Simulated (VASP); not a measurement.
# Ir (Im-3m) in VASP: further runs

Runs on Ir. Level: r2SCAN. Tasks: single point.

Everything below comes from runs of VASP 6.6.1. Logs are shortened: lines on timing, memory, paths and dates and some standing lists are left out, and cuts for length are marked.

## (1) The cell of the first run

Symmetry: Im-3m, No. 229, cubic system. Conventional cell: a = 3.174 Å, b = 3.174 Å, c = 3.174 Å, α = 90.00°, β = 90.00°, γ = 90.00°. Within 3.6 Å of Ir (site symmetry m-3m) lie 14 Ir at 2.75 to 3.17 Å.

This isn't the form of Ir at room conditions, which is fcc.

## (2) Single point, r2SCAN, collinear spin (15.98 Å³/atom)

Contents of POSCAR:

```
Ir
1.0
   -1.5868702431      1.5868702431      1.5868702431
    1.5868702431     -1.5868702431      1.5868702431
    1.5868702431      1.5868702431     -1.5868702431
Ir
1
Direct
    0.0000000000      0.0000000000      0.0000000000
```

Contents of INCAR.step1:

```
PREC = Accurate
ENCUT = 620
ISMEAR = -1
SIGMA = 0.05
LREAL = False
LASPH = True
NELM = 200
ISPIN = 2
MAGMOM = 0.791
LMAXMIX = 4
NBANDS = 18
GGA = PE
ALGO = Normal
EDIFF = 1E-5
LWAVE = True
LCHARG = False
GGA_COMPAT = False
```

Contents of INCAR.step2:

```
PREC = Accurate
ENCUT = 620
EDIFF = 1E-6
ISMEAR = -1
SIGMA = 0.05
LREAL = False
LASPH = True
NELM = 200
ALGO = Normal
ISIF = 2
LWAVE = False
LCHARG = False
ISPIN = 2
MAGMOM = 0.791
LORBIT = 11
LMAXMIX = 4
METAGGA = R2SCAN
LMIXTAU = True
NBANDS = 18
ISTART = 1
GGA_COMPAT = False
```

Contents of KPOINTS:

```
Automatic mesh
0
Gamma
  16 16 16
```

Potentials or basis: VASP PAW PBE potentials, release 64 (Ir_sv_GW).

Run with:

```
$ cat potpaw_PBE.64/Ir_sv_GW/POTCAR > POTCAR
$ cp INCAR.step1 INCAR
$ mpirun -np 1 vasp_std > vasp.out
$ cp INCAR.step2 INCAR
$ mpirun -np 1 vasp_std > vasp.out
```

OUTCAR:

```text
PREC = Accurate
   ENCUT = 620
   EDIFF = 1E-6
   ISMEAR = -1
   LREAL = False
   LASPH = True
   NELM = 200
   ISIF = 2
   ISPIN = 2
   LORBIT = 11
   METAGGA = R2SCAN
   ISTART = 1

 ion  position               nearest neighbor table
   1  0.000  0.000  0.000-

  LATTYP: Found a body centered cubic cell.
 ALAT       =     3.1737404862

  Lattice vectors:

 A1 = (  -1.5868702431,   1.5868702431,   1.5868702431)
 A2 = (   1.5868702431,  -1.5868702431,   1.5868702431)
 A3 = (   1.5868702431,   1.5868702431,  -1.5868702431)

Analysis of symmetry for initial positions (statically):
=====================================================================
 Subroutine PRICEL returns:
 Original cell was already a primitive cell.

 Routine SETGRP: Setting up the symmetry group for a
 body centered cubic supercell.

 Subroutine GETGRP returns: Found 48 space group operations
 (whereof 48 operations were pure point group operations)
 out of a pool of 48 trial point group operations.

The static configuration has the point symmetry O_h .

Analysis of symmetry for dynamics (positions and initial velocities):
=====================================================================
 Subroutine PRICEL returns:
 Original cell was already a primitive cell.

 Routine SETGRP: Setting up the symmetry group for a
 body centered cubic supercell.

 Subroutine GETGRP returns: Found 48 space group operations
 (whereof 48 operations were pure point group operations)
 out of a pool of 48 trial point group operations.

The dynamic configuration has the point symmetry O_h .

Analysis of structural, dynamic, and magnetic symmetry:
=====================================================================
 Subroutine PRICEL returns:
 Original cell was already a primitive cell.

 Routine SETGRP: Setting up the symmetry group for a
 body centered cubic supercell.

 Subroutine GETGRP returns: Found 48 space group operations
 (whereof 48 operations were pure point group operations)
 out of a pool of 48 trial point group operations.

The overall configuration has the point symmetry O_h .

 Subroutine INISYM returns: Found 48 space group operations
 (whereof 48 operations are pure point group operations),
 and found     1 'primitive' translations

----------------------------------------------------------------------------------------

                                     Primitive cell

  volume of cell :      15.9840

  direct lattice vectors                    reciprocal lattice vectors
    -1.586870243  1.586870243  1.586870243     0.000000000  0.315085624  0.315085624
     1.586870243 -1.586870243  1.586870243     0.315085624  0.000000000  0.315085624
     1.586870243  1.586870243 -1.586870243     0.315085624  0.315085624  0.000000000

  length of vectors
     2.748539886  2.748539886  2.748539886     0.445598362  0.445598362  0.445598362

  position of ions in fractional coordinates (direct lattice)
     0.000000000  0.000000000  0.000000000

  ion indices of the primitive-cell ions
   primitive index   ion index
                 1           1

----------------------------------------------------------------------------------------

 KPOINTS: Automatic mesh

Automatic generation of k-mesh.
 Grid dimensions read from file:
 generate k-points for:   16   16   16

 Generating k-lattice:

  Cartesian coordinates                     Fractional coordinates (reciprocal lattice)
     0.000000000  0.019692851  0.019692851     0.062500000  0.000000000  0.000000000
     0.019692851  0.000000000  0.019692851     0.000000000  0.062500000  0.000000000
     0.019692851  0.019692851  0.000000000     0.000000000  0.000000000  0.062500000

  Length of vectors
     0.027849898  0.027849898  0.027849898

  Shift w.r.t. Gamma in fractional coordinates (k-lattice)
     0.000000000  0.000000000  0.000000000

 Subroutine IBZKPT returns following result:
 ===========================================

 Found    145 irreducible k-points:

 Following reciprocal coordinates:
            Coordinates               Weight
  0.000000  0.000000  0.000000      1.000000
  0.062500  0.000000  0.000000     12.000000
  0.125000  0.000000  0.000000     12.000000
  0.187500  0.000000  0.000000     12.000000
  0.250000  0.000000  0.000000     12.000000
  0.312500  0.000000  0.000000     12.000000
[... 16 lines left out ...]
  0.187500  0.187500  0.000000     24.000000
  0.250000  0.187500 -0.000000     48.000000
 [... further k-points ...]
   k-points           NKPTS =    145   k-points in BZ     NKDIM =    145   number of bands    NBANDS=     18
   number of dos      NEDOS =    301   number of ions     NIONS =      1
   total plane-waves  NPLWV =  13824
   dimension x,y,z NGX =    24 NGY =   24 NGZ =   24
   dimension x,y,z NGXF=    48 NGYF=   48 NGZF=   48
   ions per type =               1
   NGX,Y,Z   is equivalent  to a cutoff of  14.52, 14.52, 14.52 a.u.
   NGXF,Y,Z  is equivalent  to a cutoff of  29.03, 29.03, 29.03 a.u.
 SYSTEM =  unknown system
   PREC   = accura    normal or accurate (medium, high low for compatibility)
   ISTART =      1    job   : 0-new  1-cont  2-samecut
   ICHARG =      0    charge: 1-file 2-atom 10-const
   ISPIN  =      2    spin polarized calculation?
   LNONCOLLINEAR =      F non collinear calculations
   LSORBIT =      F    spin-orbit coupling
   LASPH  =      T    aspherical Exc in radial PAW
   ENCUT  =  620.0 eV  45.57 Ry    6.75 a.u.   5.58  5.58  5.58*2*pi/ulx,y,z
   NELM   =    200;   NELMIN=  2; NELMDL=  0     # of ELM steps
   EDIFF  = 0.1E-05   stopping-criterion for ELM
   LREAL  =      F    real-space projection
   EDIFFG = 0.1E-04   stopping-criterion for IOM
   NSW    =      0    number of steps for IOM
   IBRION =     -1    ionic relax: 0-MD 1-quasi-New 2-CG
   NFREE  =      0    steps in history (QN), initial steepest desc. (CG)
   ISIF   =      2    stress and relaxation
   ISYM   =      2    0-nonsym 1-usesym 2-fastsym
   POTIM  = 0.5000    time-step for ionic-motion
   TEBEG  =    0.0;   TEEND  =   0.0 temperature during run
   PSTRESS=    0.0 pullay stress
   NELECT =      17.0000    total number of electrons
   NUPDOWN=      -1.0000    fix difference up-down
   EMIN   =  10.00;   EMAX   =-10.00  energy-range for DOS
   EFERMI =   0.00;   METHOD = LEGACY
   ISMEAR =    -1;   SIGMA  =   0.05  broadening in eV -4-tet -1-fermi 0-gaus
   EFERMI_NEDOS =   21; number of points for ismear=-14 and -15
   IALGO  =     38    algorithm
   IMIX   =      4    mixing-type and parameters
     AMIX     =   0.40;   BMIX     =  1.00
     AMIX_MAG =   1.60;   BMIX_MAG =  1.00
  volume/ion in A,a.u.               =      15.98       107.87
  Fermi-wavevector in a.u.,A,eV,Ry     =   1.671077  3.157877 37.994234  2.792497
  Thomas-Fermi vector in A             =   2.756463
   LORBIT       =     11    0 simple, 1 ext, 2 COOP (PROOUT), +10 PAW based schemes
   METAGGA = R2SCAN    functional components
   LHFCALC =     F    Hartree Fock is set to
   AEXX    =    0.0000 exact exchange contribution
   IVDW    =     0    specifies the selected vdW correction
   LEPSILON=     F    determine dielectric tensor
   LRPA    =     F    only Hartree local field effects (RPA)
 spin polarized calculation
  energy-cutoff  :      620.00
  volume of cell :       15.98
 maximum number of plane-waves:       586
   NGX = 11   NGY = 11   NGZ = 11

 number of electron      17.0000000 magnetization       0.8332536

 Free energy of the ion-electron system (eV)
  ---------------------------------------------------
  ext. energy  EPLUGINS =         0.00000000
  ---------------------------------------------------
  free energy    TOTEN  =       -52.21240007 eV

  energy without entropy =      -52.20387912  energy(sigma->0) =      -52.20813959

 E-fermi :  10.3857     XC(G=0): -15.0119

 val. band max:       10.3825970062   @ k =  -0.3750   0.3750   0.3125
 cond. band min:      10.3931532826   @ k =   0.2500   0.2500   0.0625
 fundamental gap:      0.0105562764
 Fermi energy:        10.3856823417

 spin component 1

 k-point     1 :       0.0000    0.0000    0.0000
  band No.  band energies     occupation
      1     -84.3903      1.00000
      2     -40.3967      1.00000
      3     -40.3967      1.00000
      4     -40.3967      1.00000
      5       0.1868      1.00000
      6       6.7934      1.00000
[... 10 lines left out ...]
     17      38.7151      0.00000
     18      38.7151      0.00000

 k-point     2 :       0.0625    0.0000    0.0000
  band No.  band energies     occupation
      1     -84.3889      1.00000
      2     -40.4185      1.00000
      3     -40.4042      1.00000
      4     -40.3967      1.00000
      5       0.3571      1.00000
      6       6.7214      1.00000
[... 10 lines left out ...]
     17      39.5325      0.00000
     18      41.2822      0.00000
[... 442 lines left out ...]
 k-point    24 :       0.2500    0.1875   -0.0000
  band No.  band energies     occupation
      1     -84.3499      1.00000
      2     -40.8291      1.00000
      3     -40.5791      1.00000
      4     -40.4428      1.00000
      5       4.0343      1.00000
      6       5.6089      1.00000
[... 10 lines left out ...]
     17      41.0479      0.00000
     18      42.0672      0.00000

 [... further k-points ...]

 spin component 2

 k-point     1 :       0.0000    0.0000    0.0000
  band No.  band energies     occupation
      1     -83.8415      1.00000
      2     -39.6715      1.00000
      3     -39.6715      1.00000
      4     -39.6715      1.00000
      5       0.2011      1.00000
      6       7.1668      1.00000
[... 10 lines left out ...]
     17      39.5696      0.00000
     18      39.5696      0.00000

 k-point     2 :       0.0625    0.0000    0.0000
  band No.  band energies     occupation
      1     -83.8400      1.00000
      2     -39.6940      1.00000
      3     -39.6793      1.00000
      4     -39.6715      1.00000
      5       0.3719      1.00000
      6       7.0919      1.00000
[... 10 lines left out ...]
     17      39.8414      0.00000
     18      41.7903      0.00000
[... 442 lines left out ...]
 k-point    24 :       0.2500    0.1875   -0.0000
  band No.  band energies     occupation
      1     -83.8004      1.00000
      2     -40.1170      1.00000
      3     -39.8596      1.00000
      4     -39.7190      1.00000
      5       4.2490      1.00000
      6       6.0421      1.00000
[... 10 lines left out ...]
     17      41.3598      0.00000
     18      42.5431      0.00000

 [... further k-points ...]

------------------------ aborting loop because EDIFF is reached ----------------------------------------

  FORCE on cell =-STRESS in cart. coord.  units (eV):
  Direction    XX          YY          ZZ          XY          YZ          ZX
  --------------------------------------------------------------------------------------
  -------------------------------------------------------------------------------------
  Total       -2.0872825     -2.0872825     -2.0872825     -0.0000000     -0.0000000     -0.0000000
  in kB     -209.2221047   -209.2221047   -209.2221047     -0.0000000     -0.0000000     -0.0000000
  external PRESSURE =    -209.2221047 kB  Pullay stress =       0.0000000 kB

 VOLUME and BASIS-vectors are now :
 -----------------------------------------------------------------------------
  energy-cutoff  :      620.00
  volume of cell :       15.98
      direct lattice vectors                 reciprocal lattice vectors
    -1.586870243  1.586870243  1.586870243     0.000000000  0.315085624  0.315085624
     1.586870243 -1.586870243  1.586870243     0.315085624  0.000000000  0.315085624
     1.586870243  1.586870243 -1.586870243     0.315085624  0.315085624  0.000000000

 POSITION                                       TOTAL-FORCE (eV/Angst)
 -----------------------------------------------------------------------------------
      0.00000      0.00000      0.00000        -0.000000      0.000000      0.000000
 -----------------------------------------------------------------------------------
    total drift:                                0.000000      0.000000      0.000000

  FREE ENERGIE OF THE ION-ELECTRON SYSTEM (eV)
  ---------------------------------------------------
  free  energy   TOTEN  =       -52.2124000727 eV

  energy  without entropy=      -52.2038791160  energy(sigma->0) =      -52.20813959

 total charge

# of ion       s       p       d       f       tot
--------------------------------------------------
    1        3.550   6.074   6.295   0.016  15.936

 magnetization (x)

# of ion       s       p       d       f       tot
--------------------------------------------------
    1        0.141  -0.001   0.830   0.000   0.971
```

It took 2.7 min on 1 thread of Intel Xeon Platinum 8488C (Sapphire Rapids), shared host; peak memory 0.22 GiB.

Results:

```
Free energy                                           : -52.2124 eV
Pressure                                              : -20.9 GPa
Net moment                                            : 0.83 μB per cell
Site moments                                          : Ir +0.97 μB
Valence electrons inside the program's atomic spheres : Ir 15.94
```

Levels at points of the mesh, in eV from the Fermi level:
Spin up:
```tsv
k point	band 6	band 7	band 8	band 9	band 10	band 11	band 12	band 13
(0.00, 0.00, 0.00)	-3.59	-3.59	-3.59	-1.33	-1.33	16.89	16.89	16.89
(0.50, 0.00, 0.00)	-5.21	-1.37	-0.94	0.04	1.55	6.93	13.09	16.21
(0.50, 0.50, 0.50)	-6.91	0.94	0.94	0.94	7.72	7.72	7.72	13.49
```
Spin down:
```csv
k point,band 6,band 7,band 8,band 9,band 10,band 11
"(0.00, 0.00, 0.00)",-3.22,-3.22,-3.22,0.07,0.07,16.95
"(0.50, 0.00, 0.00)",-4.89,-0.24,-0.09,0.50,2.05,7.52
"(0.50, 0.50, 0.50)",-6.03,1.44,1.44,1.44,7.75,7.75
```

Caveat: the cell stands under tension; the PAW data sets were made with another functional, which shifts forces and pressure a little; spin-orbit coupling is left out, which moves the levels of the heavy elements.

## (3) Single point, r2SCAN, collinear spin (15.39 Å³/atom)

This run uses another cell than the first one, of 15.39 Å³/atom.

Contents of POSCAR:

```
Ir
1.0
   -1.5670322854      1.5670322854      1.5670322854
    1.5670322854     -1.5670322854      1.5670322854
    1.5670322854      1.5670322854     -1.5670322854
Ir
1
Direct
    0.0000000000      0.0000000000      0.0000000000
```

Contents of INCAR.step1:

```
PREC     = Accurate       # precision mode
ENCUT    = 620            # plane-wave cutoff, eV
ISMEAR   = -1             # smearing method
SIGMA    = 0.05           # smearing width, eV
LREAL    = F              # projectors in reciprocal space
LASPH    = T              # aspherical terms in the spheres
NELM     = 200            # most SCF steps
ISPIN    = 2              # spin polarisation
MAGMOM   = 0.791          # initial moments
LMAXMIX  = 4              # l up to which the mixer works
NBANDS   = 18             # bands
GGA      = PE             # functional
ALGO     = Normal         # electronic algorithm
EDIFF    = 1E-5           # SCF threshold, eV
LWAVE    = T              # write WAVECAR
LCHARG   = F              # write CHGCAR
GGA_COMPAT= F
```

Contents of INCAR.step2:

```
PREC     = Accurate       # precision mode
ENCUT    = 620            # plane-wave cutoff, eV
EDIFF    = 1E-6           # SCF threshold, eV
ISMEAR   = -1             # smearing method
SIGMA    = 0.05           # smearing width, eV
LREAL    = F              # projectors in reciprocal space
LASPH    = T              # aspherical terms in the spheres
NELM     = 200            # most SCF steps
ALGO     = Normal         # electronic algorithm
ISIF     = 2              # what is computed and relaxed
LWAVE    = F              # write WAVECAR
LCHARG   = F              # write CHGCAR
ISPIN    = 2              # spin polarisation
MAGMOM   = 0.791          # initial moments
LORBIT   = 11             # projections on sites
LMAXMIX  = 4              # l up to which the mixer works
METAGGA  = R2SCAN         # meta-GGA
LMIXTAU  = T            
NBANDS   = 18             # bands
ISTART   = 1            
GGA_COMPAT= F
```

KPOINTS is that of step 2.

Potentials or basis: VASP PAW PBE potentials, release 64 (Ir_sv_GW).

Run with:

```
$ cat potpaw_PBE.64/Ir_sv_GW/POTCAR > POTCAR
$ cp INCAR.step1 INCAR
$ mpirun -np 1 vasp_std > vasp.out
$ cp INCAR.step2 INCAR
$ mpirun -np 1 vasp_std > vasp.out
```

Wall time 6.7 min (1 thread of AMD EPYC 7R43 (Zen 3), shared host); peak memory 0.19 GiB.

The run converged. Its results:

```yaml
Free_energy: -52.2717 eV
Pressure: -12.0 GPa
Net_moment: 0.80 μB per cell
Site_moments: Ir +0.93 μB
Valence_electrons_inside_the_program's_atomic_spheres: Ir 16.01
```

Levels at points of the mesh, in eV from the Fermi level:
Spin up:
```csv
k point,band 7,band 8,band 9,band 10,band 11,band 12
"(0.00, 0.00, 0.00)",-3.75,-3.75,-1.33,-1.33,16.90,16.90
"(0.50, 0.00, 0.00)",-1.37,-0.89,-0.03,1.72,7.36,13.12
"(0.50, 0.50, 0.50)",1.07,1.07,1.07,7.87,7.87,7.87
```
Spin down:
```
           k point  band 6  band 7  band 8  band 9  band 10  band 11
(0.00, 0.00, 0.00)   -3.40   -3.40   -3.40    0.02     0.02    16.96
(0.50, 0.00, 0.00)   -5.17   -0.28   -0.16    0.49     2.19     7.92
(0.50, 0.50, 0.50)   -6.42    1.54    1.54    1.54     7.90     7.90
```

Caveat: the cell stands under tension; the PAW data sets were made with another functional, which shifts forces and pressure a little; spin-orbit coupling is left out, which moves the levels of the heavy elements.
